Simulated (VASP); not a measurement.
# LiTe64Mo32 (a cell with a defect) in VASP: single point with PBE

Aim: the single point of LiTe64Mo32 (a cell with a defect) with PBE.

All numbers are computed with VASP 6.6.1; they aren't measurements. Logs are shortened: lines on timing, memory, paths and dates and some standing lists are left out, and cuts for length are marked.

## 1. The cell of the first run

The cell holds a defect, 97 atoms: a = 13.892 Å, b = 13.892 Å, c = 13.773 Å, α = 90.00°, β = 90.00°, γ = 120.00°.

## 2. Single point, PBE

Input file INCAR:

```
ALGO = Normal
EDIFF = 1E-7
ENCUT = 520
GGA = PE
ISIF = 2
ISMEAR = -1
LASPH = T
LCHARG = T
LELF = T
LREAL = Auto
LUSENCCL = F
LVHAR = T
LWAVE = F
NBANDS = 472
NELECT = 834.0
NELM = 100
PREC = Accurate
SIGMA = 0.01
```

Input file KPOINTS:

```
Automatic mesh
0
Gamma
  1 1 1
  0.25 0.25 0.25
```

Input file POSCAR:

```
LiTe64Mo32
1.0
   13.8921591300      0.0000000000      0.0000000000
   -6.9460795700     12.0309627200      0.0000000000
    0.0000000000      0.0000000000     13.7729284500
Te Mo Li
64 32 1
Direct
    0.0826001930      0.1664370547      0.6152154228
    0.1654925238      0.0808839677      0.1223715063
    0.1663551874      0.0826481657      0.3845414589
    0.0807647872      0.1654981439      0.8773461682
    0.0831296767      0.4176305020      0.6154037633
    0.1655414210      0.3353625220      0.1223606879
    0.1663548073      0.3343896988      0.3845442906
    0.0839002012      0.4167958223      0.8816126537
    0.0835857014      0.6669520293      0.6167955516
    0.1667924805      0.5842614730      0.1179541450
    0.1670999963      0.5846693373      0.3840446873
    0.0840547340      0.6671447819      0.8818513103
    0.0832636342      0.9158712612      0.6154576371
    0.1668176447      0.8332900894      0.1179157364
    0.1671607071      0.8331540238      0.3840274070
    0.0839141204      0.9173462886      0.8815434600
    0.3343657666      0.1664348105      0.6152177462
    0.4168075957      0.0840437315      0.1181031330
    0.4175479666      0.0832064751      0.3843389602
    0.3352287247      0.1655153495      0.8773758641
    0.3343441802      0.4181939648      0.6152628347
    0.4199378088      0.3353599453      0.1224650230
    0.4180954811      0.3343746543      0.3844815588
    0.3352119986      0.4199427026      0.8772731263
    0.3335568716      0.6677238711      0.6157115410
    0.4168278643      0.5835343491      0.1181898248
    0.4174781707      0.5850023946      0.3843547884
    0.3339075811      0.6675810728      0.8818306175
    0.3336067291      0.9161996639      0.6157515470
    0.4166596174      0.8337053512      0.1178731165
    0.4171102868      0.8339227071      0.3830071447
    0.3339446887      0.9166165881      0.8817574305
    0.5846215444      0.1671779763      0.6157095806
    0.6671763072      0.0841898544      0.1179040468
    0.6668847528      0.0836559819      0.3829590068
    0.5841205891      0.1667880657      0.8818239377
    0.5849582830      0.4175723188      0.6154095718
    0.6675982573      0.3340756757      0.1179385347
    0.6676378694      0.3335945837      0.3840419283
    0.5833830254      0.4168241658      0.8815478890
    0.5845556039      0.6676683477      0.6157472632
    0.6675670934      0.5842379503      0.1180515826
    0.6675721370      0.5845877976      0.3840406940
    0.5841148083      0.6675736753      0.8816740785
    0.5837931237      0.9170928592      0.6163708053
    0.6671630001      0.8336772570      0.1179416568
    0.6668756045      0.8339603599      0.3830014088
    0.5837611751      0.9169828930      0.8818225582
    0.8331136316      0.1672608458      0.6157597515
    0.9173599546      0.0840781427      0.1181844519
    0.9157936256      0.0832924200      0.3842972117
    0.8331562205      0.1668188196      0.8818190005
    0.8338565447      0.4172110010      0.6167588854
    0.9166314778      0.3340854837      0.1179617687
    0.9161328968      0.3336772870      0.3840459216
    0.8335388210      0.4166453772      0.8818790458
    0.8339188957      0.6669559358      0.6167499549
    0.9169912740      0.5838907628      0.1179320728
    0.9169896230      0.5838435513      0.3834110530
    0.8335526801      0.6671831828      0.8817983804
    0.8331715654      0.9162987416      0.6157086367
    0.9165998717      0.8332621614      0.1179807915
    0.9161935565      0.8332137031      0.3840380075
    0.8331328268      0.9166112685      0.8817469026
    0.0823542208      0.1665702111      0.2527808093
    0.1664880990      0.0823875049      0.7469487725
    0.0824725365      0.4183750808      0.2517980118
    0.1663718240      0.3342950264      0.7469190766
    0.0837618008      0.6672845047      0.2507100079
    0.1673320749      0.5835013509      0.7490261811
    0.0825054728      0.9148837259      0.2517887908
    0.1673488976      0.8339974309      0.7490356926
    0.3342467645      0.1664641514      0.2528041885
    0.4183251828      0.0825216587      0.7479556753
    0.3342456826      0.4185460563      0.2528137725
    0.4184281961      0.3342802312      0.7469316375
    0.3333768073      0.6668669155      0.2507369448
    0.4181792977      0.5860153642      0.7479323687
    0.3334051869      0.9173426314      0.2507195193
    0.4169947255      0.8335762676      0.7490367090
    0.5834578468      0.1674167768      0.2507132751
    0.6671826965      0.0838215547      0.7490603787
    0.5859737201      0.4182827357      0.2518377274
    0.6667593516      0.3333909425      0.7490188479
    0.5834504198      0.6668286809      0.2508059207
    0.6667582689      0.5834875532      0.7489453704
    0.5835791041      0.9171823782      0.2502200612
    0.6672012712      0.8336425134      0.7489585122
    0.8339823088      0.1674766224      0.2507300472
    0.9147857443      0.0825454307      0.7479481969
    0.8335669920      0.4170815019      0.2507313541
    0.9172453205      0.3334763055      0.7490451314
    0.8335702338      0.6672754448      0.2507911816
    0.9170898073      0.5836278578      0.7495466224
    0.8340115503      0.9173563460      0.2507617035
    0.9172540295      0.8340575259      0.7489660632
    0.2503841531      0.2504711443     -0.0001526182
```

Potentials or basis: VASP PAW PBE potentials, release 64 (Te, Mo_sv, Li_sv).

Launch:

```console
$ cat potpaw_PBE.64/Te/POTCAR potpaw_PBE.64/Mo_sv/POTCAR potpaw_PBE.64/Li_sv/POTCAR > POTCAR
$ mpirun -np 1 vasp_std > vasp.out
```

OUTCAR:

```text
EDIFF = 1E-7
   ENCUT = 520
   GGA = PE
   ISIF = 2
   ISMEAR = -1
   LASPH = T
   LREAL = Auto
   NELECT = 834.0
   NELM = 100
   PREC = Accurate

 ion  position               nearest neighbor table
   1  0.083  0.166  0.615-  68 2.71  66 2.72  90 2.72  61 3.47  49 3.47  13 3.49   5 3.49  21 3.50
                            17 3.50   4 3.61
   2  0.165  0.081  0.122-  97 2.65  71 2.68  73 2.71  65 2.71  62 3.45  14 3.45  50 3.47  18 3.47
                             6 3.53  22 3.54   3 3.61
   3  0.166  0.083  0.385-  73 2.72  65 2.72  71 2.72  63 3.47  15 3.47  51 3.49  19 3.49  23 3.50
                             7 3.50   2 3.61
   4  0.081  0.165  0.877-  97 2.65  90 2.68  68 2.71  66 2.71  64 3.45  52 3.45  16 3.47   8 3.47
                            24 3.53  20 3.53   1 3.61
   5  0.083  0.418  0.615-  68 2.70  70 2.71  92 2.72  53 3.46   9 3.46  49 3.48  25 3.48   1 3.49
                            21 3.49   8 3.67
   6  0.166  0.335  0.122-  97 2.65  67 2.68  75 2.71  65 2.71  54 3.45  10 3.45  26 3.47  50 3.47
                            22 3.53   2 3.53   7 3.61
   7  0.166  0.334  0.385-  65 2.71  75 2.72  67 2.72  55 3.47  11 3.47  51 3.48  27 3.49   3 3.50
                            23 3.50   6 3.61
   8  0.084  0.417  0.882-  92 2.71  70 2.71  68 2.72   4 3.47  24 3.47  12 3.48  56 3.48  52 3.48
                            28 3.48   5 3.67
   9  0.084  0.667  0.617-  94 2.71  72 2.71  70 2.71  13 3.46   5 3.46  25 3.47  29 3.47  57 3.47
[... 160 lines left out ...]
                            91 3.47  95 3.47  87 3.48  81 3.48
  90  0.915  0.083  0.748-   4 2.68  61 2.71  49 2.71  64 2.72  52 2.72   1 2.72  82 3.45  88 3.45
                            92 3.47  96 3.47
  91  0.834  0.417  0.251-  38 2.71  54 2.71  39 2.71  55 2.71  59 2.71  58 2.72  83 3.45  67 3.45
                            89 3.47  81 3.47  93 3.48  69 3.48
  92  0.917  0.333  0.749-   8 2.71  53 2.71  52 2.71  49 2.71   5 2.72  56 2.72  68 3.46  90 3.47
                            82 3.47  70 3.47  94 3.48  84 3.48
  93  0.834  0.667  0.251-  42 2.71  62 2.71  63 2.71  43 2.71  59 2.71  58 2.72  71 3.45  83 3.45
                            95 3.47  85 3.47  69 3.48  91 3.48
  94  0.917  0.584  0.750-  53 2.71   9 2.71  12 2.71  56 2.71  57 2.71  60 2.71  92 3.48  86 3.48
                            84 3.48  70 3.48  72 3.48  96 3.48
  95  0.834  0.917  0.251-  50 2.71  47 2.71  62 2.71  51 2.71  63 2.72  46 2.72  65 3.46  71 3.47
                            93 3.47  89 3.47  87 3.48  85 3.48
  96  0.917  0.834  0.749-  16 2.71  57 2.71  64 2.71  13 2.71  61 2.72  60 2.72  66 3.46  90 3.47
                            88 3.47  72 3.47  94 3.48  86 3.48
  97  0.250  0.250  1.000-  24 2.65   2 2.65   4 2.65  22 2.65   6 2.65  20 2.65

  LATTYP: Found a hexagonal cell.
 ALAT       =    13.8921591300
 C/A-ratio  =     0.9914174119

  Lattice vectors:

 A1 = (  13.8921591300,   0.0000000000,   0.0000000000)
 A2 = (  -6.9460795700,  12.0309627200,   0.0000000000)
 A3 = (   0.0000000000,   0.0000000000,  13.7729284500)

Analysis of symmetry for initial positions (statically):
=====================================================================
 Subroutine PRICEL returns:
 Original cell was already a primitive cell.

 Routine SETGRP: Setting up the symmetry group for a
 hexagonal supercell.

 Subroutine GETGRP returns: Found  1 space group operations
 (whereof  1 operations were pure point group operations)
 out of a pool of 24 trial point group operations.

The static configuration has the point symmetry C_1 .

Analysis of symmetry for dynamics (positions and initial velocities):
=====================================================================
 Subroutine PRICEL returns:
 Original cell was already a primitive cell.

[... 193 lines left out ...]
   NGXF,Y,Z  is equivalent  to a cutoff of  25.85, 25.85, 26.07 a.u.
 SYSTEM =  unknown system
   PREC   = accura    normal or accurate (medium, high low for compatibility)
   ISTART =      0    job   : 0-new  1-cont  2-samecut
   ICHARG =      2    charge: 1-file 2-atom 10-const
   ISPIN  =      1    spin polarized calculation?
   LNONCOLLINEAR =      F non collinear calculations
   LSORBIT =      F    spin-orbit coupling
   LASPH  =      T    aspherical Exc in radial PAW
   ENCUT  =  520.0 eV  38.22 Ry    6.18 a.u.  25.83 25.83 25.61*2*pi/ulx,y,z
   NELM   =    100;   NELMIN=  2; NELMDL= -5     # of ELM steps
   EDIFF  = 0.1E-06   stopping-criterion for ELM
   LREAL  =      T    real-space projection
   EDIFFG = 0.1E-05   stopping-criterion for IOM
   NSW    =      0    number of steps for IOM
   IBRION =     -1    ionic relax: 0-MD 1-quasi-New 2-CG
   NFREE  =      0    steps in history (QN), initial steepest desc. (CG)
   ISIF   =      2    stress and relaxation
   ISYM   =      2    0-nonsym 1-usesym 2-fastsym
   POTIM  = 0.5000    time-step for ionic-motion
   TEBEG  =    0.0;   TEEND  =   0.0 temperature during run
   PSTRESS=    0.0 pullay stress
   NELECT =     834.0000    total number of electrons
   NUPDOWN=      -1.0000    fix difference up-down
   EMIN   =  10.00;   EMAX   =-10.00  energy-range for DOS
   EFERMI =   0.00;   METHOD = LEGACY
   ISMEAR =    -1;   SIGMA  =   0.01  broadening in eV -4-tet -1-fermi 0-gaus
   EFERMI_NEDOS =   21; number of points for ismear=-14 and -15
   IALGO  =     38    algorithm
   IMIX   =      4    mixing-type and parameters
     AMIX     =   0.40;   BMIX     =  1.00
     AMIX_MAG =   1.60;   BMIX_MAG =  1.00
  volume/ion in A,a.u.               =      23.73       160.15
  Fermi-wavevector in a.u.,A,eV,Ry     =   1.167073  2.205448 18.531945  1.362060
  Thomas-Fermi vector in A             =   2.303578
   LORBIT       =      0    0 simple, 1 ext, 2 COOP (PROOUT), +10 PAW based schemes
   GGA     = PE    functional components
   LHFCALC =     F    Hartree Fock is set to
   AEXX    =    0.0000 exact exchange contribution
   IVDW    =     0    specifies the selected vdW correction
   LEPSILON=     F    determine dielectric tensor
   LRPA    =     F    only Hartree local field effects (RPA)
 non-spin polarized calculation
  energy-cutoff  :      520.00
  volume of cell :     2301.95
 maximum number of plane-waves:     61990
 NGX is ok and might be reduce to   108

 number of electron     833.9999984 magnetization

 Free energy of the ion-electron system (eV)
  ---------------------------------------------------
  ext. energy  EPLUGINS =         0.00000000
  ---------------------------------------------------
  free energy    TOTEN  =      -584.42636356 eV

  energy without entropy =     -584.42636356  energy(sigma->0) =     -584.42636356

 E-fermi :   9.0875     XC(G=0): -10.6895

 val. band max:        8.6752563088   @ k =   0.2500   0.2500   0.2500
 cond. band min:       9.4580610151   @ k =  -0.2500  -0.2500   0.2500
 fundamental gap:      0.7828047064
 Fermi energy:         9.0875436395

 k-point     1 :       0.2500    0.2500    0.2500
  band No.  band energies     occupation
      1     -52.0966      2.00000
      2     -52.0966      2.00000
      3     -52.0962      2.00000
      4     -52.0962      2.00000
      5     -52.0961      2.00000
      6     -52.0960      2.00000
[... 2581 lines left out ...]
    428       9.9098      0.00000
    429       9.9218      0.00000
 [bands above 429 left out]

------------------------ aborting loop because EDIFF is reached ----------------------------------------

  FORCE on cell =-STRESS in cart. coord.  units (eV):
  Direction    XX          YY          ZZ          XY          YZ          ZX
  --------------------------------------------------------------------------------------
  -------------------------------------------------------------------------------------
  Total       60.9002731     60.9927750     45.5922605      0.0857678      0.1880311      0.1054610
  in kB       42.3870704     42.4514525     31.7325729      0.0596951      0.1308711      0.0734017
  external PRESSURE =      38.8570319 kB  Pullay stress =       0.0000000 kB

 VOLUME and BASIS-vectors are now :
 -----------------------------------------------------------------------------
  energy-cutoff  :      520.00
  volume of cell :     2301.95
      direct lattice vectors                 reciprocal lattice vectors
    13.892159130  0.000000000  0.000000000     0.071983051  0.041559434 -0.000000000
    -6.946079570 12.030962720  0.000000000     0.000000000  0.083118868  0.000000000
     0.000000000  0.000000000 13.772928450     0.000000000 -0.000000000  0.072606200

 POSITION                                       TOTAL-FORCE (eV/Angst)
 -----------------------------------------------------------------------------------
     -0.00859      2.00240      8.47332         0.000037     -0.000192     -0.016080
      1.73722      0.97311      1.68541        -0.001725     -0.000289      0.000193
      1.73695      0.99434      5.29626         0.001331      0.001041      0.009349
     -0.02757      1.99110     12.08363         0.003116     -0.001008      0.004040
     -1.74604      5.02450      8.47591         0.000177      0.001282     -0.009657
     -0.02973      4.03473      1.68526        -0.008464      0.000916     -0.003192
[... 89 lines left out ...]
      6.94921     10.03452     10.31546        -0.007681      0.003647      0.003570
      1.73858      3.01341     13.77083         0.001881      0.002257     -0.000562
 -----------------------------------------------------------------------------------
    total drift:                                0.022841      0.052028     -0.009353

  FREE ENERGIE OF THE ION-ELECTRON SYSTEM (eV)
  ---------------------------------------------------
  free  energy   TOTEN  =      -584.4263635553 eV

  energy  without entropy=     -584.4263635553  energy(sigma->0) =     -584.42636356
```

It took 19 min on 1 × NVIDIA H100 80GB with 1 thread of AMD EPYC 7R13 (Zen 3), shared host; peak memory 5.1 GiB.

Results:

```
Free energy   : -584.4264 eV
Largest force : 0.022 eV/Å
```

Forces on the atoms (eV/Å):
```
Te   0.000  0.000 -0.016
Te  -0.002  0.000  0.000
Te   0.001  0.001  0.009
Te   0.003 -0.001  0.004
Te   0.000  0.001 -0.010
Te  -0.008  0.001 -0.003
Te  -0.006  0.007  0.010
Te   0.002  0.000  0.016
Te   0.004 -0.004 -0.013
Te  -0.006 -0.001 -0.019
Te  -0.002  0.007  0.012
Te  -0.001 -0.003  0.016
Te   0.000 -0.009 -0.018
Te  -0.007 -0.002 -0.013
Te   0.000  0.002  0.011
Te   0.003 -0.001  0.020
Te   0.007 -0.004 -0.013
Te  -0.004 -0.004 -0.012
Te   0.004  0.002  0.010
Te   0.004  0.000  0.005
Te   0.000 -0.001 -0.017
Te   0.001 -0.002 -0.008
Te   0.000  0.004  0.015
Te  -0.001  0.002  0.009
Te   0.002  0.002 -0.016
Te  -0.005 -0.004 -0.017
Te   0.001  0.006  0.013
Te   0.004  0.003  0.015
Te   0.010 -0.007 -0.014
Te   0.000 -0.002 -0.011
Te   0.005  0.009  0.008
Te   0.006 -0.001  0.021
Te   0.006  0.001 -0.013
Te  -0.006 -0.003 -0.016
Te  -0.006  0.002  0.008
Te   0.005 -0.001  0.019
Te   0.003 -0.001 -0.013
Te  -0.002 -0.001 -0.018
Te   0.004  0.007  0.016
Te   0.005 -0.004  0.021
Te   0.006  0.005 -0.020
Te  -0.002  0.000 -0.019
Te   0.002  0.012  0.018
Te   0.003  0.001  0.022
Te   0.001 -0.004 -0.010
Te  -0.007  0.000 -0.013
Te  -0.005  0.006  0.011
Te   0.001 -0.001  0.017
Te  -0.004 -0.001 -0.015
Te  -0.003 -0.004 -0.018
Te  -0.006  0.002  0.015
Te   0.005 -0.002  0.018
Te   0.005  0.004 -0.009
Te  -0.006  0.002 -0.020
Te  -0.007  0.006  0.012
Te   0.000  0.004  0.017
Te   0.003 -0.003 -0.013
Te  -0.005 -0.004 -0.014
Te  -0.002  0.004  0.009
Te   0.005 -0.003  0.017
Te  -0.001 -0.005 -0.019
Te  -0.003 -0.001 -0.016
Te  -0.002 -0.001  0.014
Te   0.007  0.001  0.018
Mo   0.001 -0.007  0.004
Mo  -0.007 -0.002 -0.001
Mo   0.005 -0.006  0.002
Mo  -0.005  0.005  0.002
Mo   0.009 -0.004  0.004
Mo  -0.007  0.006  0.000
Mo   0.003 -0.009  0.002
Mo  -0.007  0.007 -0.002
Mo   0.006 -0.003 -0.001
Mo  -0.011  0.002  0.000
Mo   0.008 -0.004  0.003
Mo  -0.004  0.006 -0.001
Mo   0.007 -0.008  0.001
Mo   0.001  0.006  0.000
Mo   0.005 -0.004 -0.001
Mo  -0.013  0.002 -0.004
Mo   0.009 -0.002  0.000
Mo  -0.007  0.004 -0.005
Mo   0.004  0.004 -0.003
Mo  -0.012  0.003 -0.002
Mo   0.009 -0.006 -0.003
Mo  -0.011  0.007  0.003
Mo   0.011 -0.005 -0.004
Mo  -0.003  0.000  0.002
Mo   0.012 -0.004  0.001
Mo  -0.006 -0.001  0.002
Mo   0.006 -0.009  0.002
Mo  -0.006  0.000 -0.002
Mo   0.003 -0.002 -0.002
Mo  -0.009  0.005  0.003
Mo   0.007 -0.006 -0.002
Mo  -0.008  0.004  0.004
Li   0.002  0.002 -0.001
```

Caveat: the cell carries a net charge on a neutralising background, which shifts energy and pressure; the cell is charged against a uniform background, so pressure and absolute levels hang on convention; the cutoff is under 1.25 times the usual one of these potentials, so pressure, stress and relaxed cells hold a basis-set (Pulay) error; spin-orbit coupling is left out, which moves the levels of the heavy elements.
